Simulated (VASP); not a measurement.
# Be3Te2O (P3m1) in VASP: relaxation of cell and atoms with PBE

Aim: the relaxation of cell and atoms of Be3Te2O with PBE.

All numbers are computed with VASP 6.6.1; they aren't measurements. Logs are shortened: lines on timing, memory, paths and dates and some standing lists are left out, and cuts for length are marked.

## Step 1: The cell of the first run

The structure is trigonal, space group P3m1 (No. 156). Conventional cell: a = 3.500 Å, b = 3.500 Å, c = 9.000 Å, α = 90.00°, β = 90.00°, γ = 120.00°. Be (site symmetry 3m) has 4 Te at 2.26 to 2.40 Å within 3.0 Å. Within 2.2 Å of Be (site symmetry 3m) lie 1 O at 1.62 Å. Be (site symmetry 3m) has 3 O at 2.07 Å and 1 Te at 2.34 Å within 2.7 Å. Within 3.0 Å of Te (site symmetry 3m) lie 4 Be at 2.26 to 2.34 Å. Within 3.1 Å of Te (site symmetry 3m) lie 4 Be at 2.34 to 2.40 Å. Within 2.2 Å of O (site symmetry 3m) lie 4 Be at 1.62 to 2.07 Å.

## Step 2: Relaxation of cell and atoms, PBE

INCAR reads:

```
SYSTEM = Be3Te2O
  PREC = Accurate
  ENCUT = 600
  EDIFF = 1E-7
  ISMEAR = 0
  SIGMA = 0.15
  LREAL = .FALSE.
  LASPH = .TRUE.
  NELM = 120
  ALGO = Normal
  ISIF = 3
  LWAVE = .FALSE.
  LCHARG = .FALSE.
  GGA = PE
  IBRION = 2
  NSW = 36
  EDIFFG = -0.08
  GGA_COMPAT = .FALSE.
  NELMIN = 4
```

KPOINTS reads:

```
Automatic mesh
0
G
  4 4 2
  0 0 0
```

POSCAR reads:

```
Be3Te2O
1.0
    3.5000000000      0.0000000000      0.0000000000
   -1.7500000000      3.0310889100      0.0000000000
    0.0000000000      0.0000000000      9.0000000000
Be Te O
3 2 1
Direct
    0.3333333300      0.6666666700      0.5770000000
    0.0000000000      0.0000000000      0.1800000000
    0.6666666700      0.3333333300      0.9500000000
    0.6666666700      0.3333333300      0.6900000000
    0.3333333300      0.6666666700      0.3100000000
    0.0000000000      0.0000000000      0.0000000000
```

Potentials or basis: VASP PAW PBE potentials, release 64 (Be, Te, O).

Run with:

```
cat potpaw_PBE.64/Be/POTCAR potpaw_PBE.64/Te/POTCAR potpaw_PBE.64/O/POTCAR > POTCAR
mpirun -np 1 vasp_std > vasp.out
```

OUTCAR:

```text
SYSTEM = Be3Te2O
   PREC = Accurate
   ENCUT = 600
   EDIFF = 1E-7
   ISMEAR = 0
   LREAL = .FALSE.
   LASPH = .TRUE.
   NELM = 120
   ISIF = 3
   GGA = PE
   IBRION = 2
   NSW = 36
   EDIFFG = -0.08
   NELMIN = 4

 ion  position               nearest neighbor table
   1  0.333  0.667  0.577-   4 2.26   4 2.26   4 2.26   5 2.40
   2  0.000  0.000  0.180-   6 1.62   5 2.34   5 2.34   5 2.34
   3  0.667  0.333  0.950-   6 2.07   6 2.07   6 2.07   4 2.34
   4  0.667  0.333  0.690-   1 2.26   1 2.26   1 2.26   3 2.34
   5  0.333  0.667  0.310-   2 2.34   2 2.34   2 2.34   1 2.40
   6  0.000  0.000  0.000-   2 1.62   3 2.07   3 2.07   3 2.07

  LATTYP: Found a hexagonal cell.
 ALAT       =     3.5000000000
 C/A-ratio  =     2.5714285714

  Lattice vectors:

 A1 = (   3.5000000000,   0.0000000000,   0.0000000000)
 A2 = (  -1.7500000000,   3.0310889100,   0.0000000000)
 A3 = (   0.0000000000,   0.0000000000,   9.0000000000)

Analysis of symmetry for initial positions (statically):
=====================================================================
 Subroutine PRICEL returns:
 Original cell was already a primitive cell.

 Routine SETGRP: Setting up the symmetry group for a
 hexagonal supercell.

 Subroutine GETGRP returns: Found  6 space group operations
 (whereof  6 operations were pure point group operations)
 out of a pool of 24 trial point group operations.

The static configuration has the point symmetry C_3v.

Analysis of symmetry for dynamics (positions and initial velocities):
=====================================================================
 Subroutine PRICEL returns:
 Original cell was already a primitive cell.

 Routine SETGRP: Setting up the symmetry group for a
 hexagonal supercell.

 Subroutine GETGRP returns: Found  6 space group operations
 (whereof  6 operations were pure point group operations)
 out of a pool of 24 trial point group operations.

The dynamic configuration has the point symmetry C_3v.

 Subroutine INISYM returns: Found  6 space group operations
 (whereof  6 operations are pure point group operations),
 and found     1 'primitive' translations

----------------------------------------------------------------------------------------

                                     Primitive cell

  volume of cell :      95.4793

  direct lattice vectors                    reciprocal lattice vectors
     3.500000000  0.000000000  0.000000000     0.285714286  0.164957220  0.000000000
    -1.750000000  3.031088910  0.000000000     0.000000000  0.329914440  0.000000000
     0.000000000  0.000000000  9.000000000     0.000000000  0.000000000  0.111111111
[... 67 lines left out ...]
   ISTART =      0    job   : 0-new  1-cont  2-samecut
   ICHARG =      2    charge: 1-file 2-atom 10-const
   ISPIN  =      1    spin polarized calculation?
   LNONCOLLINEAR =      F non collinear calculations
   LSORBIT =      F    spin-orbit coupling
   LASPH  =      T    aspherical Exc in radial PAW
   ENCUT  =  600.0 eV  44.10 Ry    6.64 a.u.   6.99  6.99 17.98*2*pi/ulx,y,z
   NELM   =    120;   NELMIN=  4; NELMDL= -5     # of ELM steps
   EDIFF  = 0.1E-06   stopping-criterion for ELM
   LREAL  =      F    real-space projection
   EDIFFG = -.8E-01   stopping-criterion for IOM
   NSW    =     36    number of steps for IOM
   IBRION =      2    ionic relax: 0-MD 1-quasi-New 2-CG
   NFREE  =      1    steps in history (QN), initial steepest desc. (CG)
   ISIF   =      3    stress and relaxation
   ISYM   =      2    0-nonsym 1-usesym 2-fastsym
   POTIM  = 0.5000    time-step for ionic-motion
   TEBEG  =    0.0;   TEEND  =   0.0 temperature during run
   PSTRESS=    0.0 pullay stress
   NELECT =      24.0000    total number of electrons
   NUPDOWN=      -1.0000    fix difference up-down
   EMIN   =  10.00;   EMAX   =-10.00  energy-range for DOS
   EFERMI =   0.00;   METHOD = LEGACY
   ISMEAR =     0;   SIGMA  =   0.15  broadening in eV -4-tet -1-fermi 0-gaus
   EFERMI_NEDOS =   21; number of points for ismear=-14 and -15
   IALGO  =     38    algorithm
   IMIX   =      4    mixing-type and parameters
     AMIX     =   0.40;   BMIX     =  1.00
     AMIX_MAG =   1.60;   BMIX_MAG =  1.00
  volume/ion in A,a.u.               =      15.91       107.39
  Fermi-wavevector in a.u.,A,eV,Ry     =   1.033179  1.952425 14.523655  1.067459
  Thomas-Fermi vector in A             =   2.167413
   LORBIT       =      0    0 simple, 1 ext, 2 COOP (PROOUT), +10 PAW based schemes
   GGA     = PE    functional components
   LHFCALC =     F    Hartree Fock is set to
   AEXX    =    0.0000 exact exchange contribution
   IVDW    =     0    specifies the selected vdW correction
   LEPSILON=     F    determine dielectric tensor
   LRPA    =     F    only Hartree local field effects (RPA)
 conjugate gradient relaxation of ions
 non-spin polarized calculation
 Gauss-broadening in eV      SIGMA  =   0.15
  energy-cutoff  :      600.00
  volume of cell :       95.48
 maximum number of plane-waves:      3198
 NGX is ok and might be reduce to    28

--------------------------------------- Ionic step        1  -------------------------------------------

 number of electron      24.0000000 magnetization

 Free energy of the ion-electron system (eV)
  ---------------------------------------------------
  ext. energy  EPLUGINS =         0.00000000
  ---------------------------------------------------
  free energy    TOTEN  =       -25.32897218 eV

  energy without entropy =      -25.31207844  energy(sigma->0) =      -25.32052531

------------------------ aborting loop because EDIFF is reached ----------------------------------------

  FORCE on cell =-STRESS in cart. coord.  units (eV):
  Direction    XX          YY          ZZ          XY          YZ          ZX
  --------------------------------------------------------------------------------------
  -------------------------------------------------------------------------------------
  Total        6.8413131      6.8413131      0.4371115     -0.0000000      0.0000000      0.0000000
  in kB      114.7997172    114.7997169      7.3348895     -0.0000000      0.0000000      0.0000000
  external PRESSURE =      78.9781079 kB  Pullay stress =       0.0000000 kB
[... 267 lines left out ...]
--------------------------------------- Ionic step        8  -------------------------------------------

 number of electron      24.0000001 magnetization

 Free energy of the ion-electron system (eV)
  ---------------------------------------------------
  ext. energy  EPLUGINS =         0.00000000
  ---------------------------------------------------
  free energy    TOTEN  =       -25.83517828 eV

  energy without entropy =      -25.82729718  energy(sigma->0) =      -25.83123773

 E-fermi :   5.7934     XC(G=0):  -9.2832

 val. band max:        5.7629051537   @ k =   0.0000   0.0000   0.0000
 cond. band min:       6.7240230776   @ k =   0.5000   0.0000   0.0000
 fundamental gap:      0.9611179239
 Fermi energy:         5.7933651349

 k-point     1 :       0.0000    0.0000    0.0000
  band No.  band energies     occupation
      1     -13.2149      2.00000
      2      -7.3222      2.00000
      3      -6.6387      2.00000
      4      -0.1571      2.00000
      5       0.2014      2.00000
      6       1.5987      2.00000
[... 174 lines left out ...]
  FREE ENERGIE OF THE ION-ELECTRON SYSTEM (eV)
  ---------------------------------------------------
  free  energy   TOTEN  =       -25.8351782808 eV

  energy  without entropy=      -25.8272971759  energy(sigma->0) =      -25.83123773

 reached required accuracy - stopping structural energy minimisation
```

Run time: 4.3 min. Hardware: 1 thread of Intel Xeon 8481C, shared host; peak memory 0.25 GiB.

What came out:

```yaml
Free_energy: -25.8352 eV
Relaxed_volume: 17.75 Å³/atom
Relaxed_cell: a = 3.750 Å, b = 3.750 Å, c = 8.745 Å, α = 90.00°, β = 90.00°, γ = 120.00°
Space_group_after_relaxing_to_0.1_Å: P3m1 (No. 156)
Energy_gained_by_relaxing: 84.4 meV/atom
Ionic_steps: 8
Pressure_after_relaxing: 0.0 GPa
Largest_force_after_relaxing: 0.050 eV/Å
Band_gap_on_the_k_mesh: zero (filled and empty bands touch)
```

Forces in eV/Å, atoms in the order of the input:
```
Be   0.000  0.000 -0.022
Be   0.000  0.000 -0.023
Be   0.000  0.000  0.050
Te   0.000  0.000  0.013
Te   0.000  0.000  0.010
O    0.000  0.000 -0.029
```

The path:
```csv
step,energy change (eV),largest force (eV/Å),pressure (GPa),volume (Å³)
1,0.0000,0.7811,7.90,95.48
2,-0.4126,0.7244,-0.69,106.65
3,-0.4146,0.7585,-1.24,107.60
4,-0.4859,0.5009,-0.26,107.12
5,-0.4908,0.6012,0.11,106.94
6,-0.5016,0.3376,-0.47,106.99
7,-0.5053,0.0886,-0.29,106.97
8,-0.5062,0.0503,0.02,106.47
```

Final structure:
```
CELL_PARAMETERS angstrom
3.74957 0.00000 0.00000
-1.87479 3.24723 0.00000
0.00000 0.00000 8.74472
ATOMIC_POSITIONS crystal
Be 0.33333 0.66667 0.57929
Be 0.00000 0.00000 0.18140
Be 0.66667 0.33333 0.95807
Te 0.66667 0.33333 0.68336
Te 0.33333 0.66667 0.30260
O 0.00000 0.00000 0.00226
```

Caveat: the k points lie up to 0.48 Å⁻¹ apart in the final cell; semilocal functionals underestimate gaps, and a narrow one can read as zero; spin-orbit coupling is left out, which moves the levels of the heavy elements; the relaxation stopped at a loose force limit of 0.08 eV/Å, so its end isn't a converged minimum.

The gap in the log of VASP goes by the Fermi energy; the results here count the filled bands.